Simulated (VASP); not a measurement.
# InAs in VASP: notebook, part 2 of 2

VASP 6.6.1.

**3. Single point, PBE+D3(BJ)**

This run uses another cell than the first one.

The input, INCAR:

```
PREC = Accurate
ENCUT = 400
EDIFF = 1E-6
ISMEAR = 0
SIGMA = 0.01
LREAL = F
LASPH = T
NELM = 120
ALGO = Normal
ISIF = 2
LWAVE = F
LCHARG = F
LDIPOL = T
IDIPOL = 3
DIPOL = 0.5 0.5 0.500
GGA = PE
IVDW = 12
NBANDS = 16
GGA_COMPAT = F
NELMDL = -8
```

The input, KPOINTS:

```
regular mesh
0
Gamma
  9 9 1
```

The input, POSCAR:

```
InAs
1.0
    4.5090000000      0.0000000000      0.0000000000
   -2.2545000000      3.9049085457      0.0000000000
    0.0000000000      0.0000000000     28.0000000000
In As
1 1
Direct
    0.3333333333      0.6666666667      0.5102500000
    0.6666666667      0.3333333333      0.4897500000
```

Potentials or basis: VASP PAW PBE potentials, release 64 (In_d, As).

The run is started by

```bash
$ cat potpaw_PBE.64/In_d/POTCAR potpaw_PBE.64/As/POTCAR > POTCAR
$ mpirun -np 1 vasp_std > vasp.out
```

OUTCAR:

```text
PREC = Accurate
   ENCUT = 400
   EDIFF = 1E-6
   ISMEAR = 0
   LREAL = F
   LASPH = T
   NELM = 120
   ISIF = 2
   GGA = PE
   IVDW = 12
   NELMDL = -8
 IVDW          = 12

 ion  position               nearest neighbor table
   1  0.333  0.667  0.510-   2 2.67   2 2.67   2 2.67
   2  0.667  0.333  0.490-   1 2.67   1 2.67   1 2.67

  LATTYP: Found a hexagonal cell.
 ALAT       =     4.5090000000
 C/A-ratio  =     6.2098026170

  Lattice vectors:

 A1 = (   4.5090000000,   0.0000000000,   0.0000000000)
 A2 = (  -2.2545000000,   3.9049085457,   0.0000000000)
 A3 = (   0.0000000000,   0.0000000000,  28.0000000000)

Analysis of symmetry for initial positions (statically):
=====================================================================
 Subroutine PRICEL returns:
 Original cell was already a primitive cell.

 Routine SETGRP: Setting up the symmetry group for a
 hexagonal supercell.

 Subroutine GETGRP returns: Found  6 space group operations
 (whereof  6 operations were pure point group operations)
 out of a pool of 24 trial point group operations.

The static configuration has the point symmetry C_3v.
[... 156 lines left out ...]
 cond. band min:      -3.8190298679   @ k =   0.0000   0.0000   0.0000
 fundamental gap:      0.1614594511
 Fermi energy:        -3.8832446653

 k-point     1 :       0.0000    0.0000    0.0000
  band No.  band energies     occupation
      1     -18.1771      2.00000
      2     -18.0670      2.00000
      3     -18.0670      2.00000
      4     -18.0020      2.00000
      5     -18.0020      2.00000
      6     -14.1972      2.00000
[... 205 lines left out ...]
      3     -18.0660      2.00000
      4     -18.0165      2.00000
      5     -17.9724      2.00000
      6     -13.2028      2.00000
[... 8 lines left out ...]
     15       3.0548      0.00000
     16       3.2478      0.00000

------------------------ aborting loop because EDIFF is reached ----------------------------------------

 vacuum level on the upper side and lower side of the slab       (xc-potential included)        -0.375         0.363

 Edisp (eV)   -0.24303

 E8    (eV) :    -0.1195

  FORCE on cell =-STRESS in cart. coord.  units (eV):
  Direction    XX          YY          ZZ          XY          YZ          ZX
  --------------------------------------------------------------------------------------
  -------------------------------------------------------------------------------------
  Total      -1.95837    -1.95837    -0.00738    -0.00000     0.00000     0.00000
  in kB      -6.36439    -6.36439    -0.02398    -0.00000     0.00000     0.00000
  external pressure =       -4.25 kB  Pullay stress =        0.00 kB

 VOLUME and BASIS-vectors are now :
 -----------------------------------------------------------------------------
  energy-cutoff  :      400.00
  volume of cell :      493.00
      direct lattice vectors                 reciprocal lattice vectors
     4.509000000  0.000000000  0.000000000     0.221778665  0.128043972  0.000000000
    -2.254500000  3.904908546  0.000000000     0.000000000  0.256087944  0.000000000
     0.000000000  0.000000000 28.000000000     0.000000000  0.000000000  0.035714286

 POSITION                                       TOTAL-FORCE (eV/Angst)
 -----------------------------------------------------------------------------------
     -0.00000      2.60327     14.28700        -0.000000      0.000000      0.022461
      2.25450      1.30164     13.71300         0.000000     -0.000000     -0.022461
 -----------------------------------------------------------------------------------
    total drift:                                0.000000      0.000000     -0.000042

  FREE ENERGIE OF THE ION-ELECTRON SYSTEM (eV)
  ---------------------------------------------------
  free  energy   TOTEN  =        -7.1036015332 eV

  energy  without entropy=       -7.1036015332  energy(sigma->0) =       -7.10360153

 vacuum level on the upper side and lower side of the slab         0.648         1.402
```

It took 3.9 min on 1 thread of Intel Xeon 8481C, shared host; peak memory 0.46 GiB.

Results:

| Quantity | Value |
| --- | --- |
| Free energy | -7.1036 eV |
| Largest force | 0.022 eV/Å |
| Band gap on the k mesh | 0.16 eV (least direct gap 0.45 eV) |
| Dispersion energy per atom | -0.122 eV |

Forces on the atoms (eV/Å):
```
In   0.000  0.000  0.022
As   0.000  0.000 -0.022
```

Levels at points of the mesh, in eV from the valence-band top:
| k point | band 6 | band 7 | band 8 | band 9 | band 10 | band 11 | band 12 | band 13 |
| --- | --- | --- | --- | --- | --- | --- | --- | --- |
| (0.00, 0.00, 0.00) | -10.22 | -2.14 | -0.29 | -0.29 | 0.16 | 3.33 | 4.58 | 4.58 |

Caveat: semilocal functionals underestimate gaps, and a narrow one can read as zero; spin-orbit coupling is left out, which moves the levels of the heavy elements.

**4. Single point, PBE+D3(BJ)**

This run uses another cell than the first one.

The input, INCAR:

```
SYSTEM = InAs
ALGO = Normal
DIPOL = 0.5 0.5 0.500
EDIFF = 1E-6
ENCUT = 400
GGA = PE
GGA_COMPAT = .FALSE.
IDIPOL = 3
ISIF = 2
ISMEAR = 0
IVDW = 12
LASPH = .TRUE.
LCHARG = .FALSE.
LDIPOL = .TRUE.
LREAL = .FALSE.
LWAVE = .FALSE.
NBANDS = 16
NELM = 120
NELMDL = -8
PREC = Accurate
SIGMA = 0.01
```

The input, KPOINTS:

```
k-points
0
G
  9 9 1
  0 0 0
```

The input, POSCAR:

```
InAs
1.0
    4.2300000000      0.0000000000      0.0000000000
   -2.1150000000      3.6632874580      0.0000000000
    0.0000000000      0.0000000000     28.0000000000
In As
1 1
Direct
    0.3333333333      0.6666666667      0.5128035714
    0.6666666667      0.3333333333      0.4871964286
```

The run is started by

```bash
$ cat potpaw_PBE.64/In_d/POTCAR potpaw_PBE.64/As/POTCAR > POTCAR
$ mpirun -np 1 vasp_std > vasp.out
```

Wall time 2.2 min (1 thread of Intel Xeon (Emerald Rapids), shared host); peak memory 0.4 GiB.

Results (log left out):

| Item | Value |
| --- | --- |
| Free energy | -7.1452 eV |
| Largest force | 0.084 eV/Å |
| Band gap on the k mesh | 1.08 eV |
| Dispersion energy per atom | -0.141 eV |

Forces in eV/Å, atoms in the order of the input:
```
In   0.000  0.000  0.084
As   0.000  0.000 -0.084
```

Levels at points of the mesh, in eV from the valence-band top:
```
           k point  band 5  band 6  band 7  band 8  band 9  band 10  band 11  band 12  band 13  band 14
(0.00, 0.00, 0.00)  -14.02  -10.74   -2.60    0.00    0.00     1.08     2.92     4.34     4.75     5.06
```

Caveat: spin-orbit coupling is left out, which moves the levels of the heavy elements.

**5. Single point, PBE+D3(BJ)**

This run uses another cell than the first one.

The input, INCAR:

```
SYSTEM = InAs
PREC = Accurate
ENCUT = 400
EDIFF = 1E-6
ISMEAR = 0
SIGMA = 0.01
LREAL = .False.
LASPH = .True.
NELM = 120
ALGO = Normal
ISIF = 2
LWAVE = .False.
LCHARG = .False.
LDIPOL = .True.
IDIPOL = 3
DIPOL = 0.5 0.5 0.500
GGA = PE
IVDW = 12
NBANDS = 16
GGA_COMPAT = .False.
NELMDL = -8
```

The input, KPOINTS:

```
Automatic mesh
0
Gamma
  9 9 1
  0 0 0
```

The input, POSCAR:

```
InAs
1.0
    4.5090000000      0.0000000000      0.0000000000
   -2.2545000000      3.9049085457      0.0000000000
    0.0000000000      0.0000000000     28.0000000000
In As
1 1
Direct
    0.3333333333      0.6666666667      0.5076785714
    0.6666666667      0.3333333333      0.4923214286
```

The run is started by

```bash
$ cat potpaw_PBE.64/In_d/POTCAR potpaw_PBE.64/As/POTCAR > POTCAR
$ mpirun -np 1 vasp_std > vasp.out
```

Wall time 2.4 min (1 thread of Intel Xeon (Emerald Rapids), shared host); peak memory 0.46 GiB.

It converged, with:

```yaml
Free_energy: -7.0884 eV
Largest_force: 0.175 eV/Å
Band_gap_on_the_k_mesh: zero (bands 9 and 10 overlap by 0.20 eV)
Dispersion_energy_per_atom: -0.122 eV
```

Forces on the atoms (eV/Å):
```
In   0.000  0.000  0.175
As   0.000  0.000 -0.175
```

Levels at points of the mesh, in eV from the Fermi level:
| k point | band 5 | band 6 | band 7 | band 8 | band 9 | band 10 | band 11 | band 12 | band 13 | band 14 |
| --- | --- | --- | --- | --- | --- | --- | --- | --- | --- | --- |
| (0.00, 0.00, 0.00) | -14.18 | -10.37 | -1.97 | -0.49 | -0.49 | -0.20 | 3.56 | 4.46 | 4.46 | 4.80 |

Caveat: spin-orbit coupling is left out, which moves the levels of the heavy elements.

**6. The runs side by side**

```csv
cell,gap on the mesh (eV),largest force (eV/Å)
"a = 4.119, b = 4.119, c = 28.000 Å, angles 90.0, 90.0, 120.0°, 2 atoms, atomic positions A",1.05,0.67
"a = 4.509, b = 4.509, c = 28.000 Å, angles 90.0, 90.0, 120.0°, 2 atoms, atomic positions B",0.16,0.02
"a = 4.230, b = 4.230, c = 28.000 Å, angles 90.0, 90.0, 120.0°, 2 atoms, atomic positions C",1.08,0.08
"a = 4.509, b = 4.509, c = 28.000 Å, angles 90.0, 90.0, 120.0°, 2 atoms, atomic positions D",none,0.18
```

Alike in all rows: task single point; level PBE+D3(BJ); potentials or basis VASP PAW PBE potentials, release 64 (In_d, As); no spin polarisation; k mesh 9 × 9 × 1; cutoff (eV) 400; smearing gaussian 0.01 eV.

Caveats: spin-orbit coupling is left out, which moves the levels of the heavy elements; semilocal functionals underestimate gaps, and a narrow one can read as zero (at least some runs).

Absolute energies hang on the potentials; compare differences alone.

The gap in the log of VASP goes by the Fermi energy; the results here count the filled bands.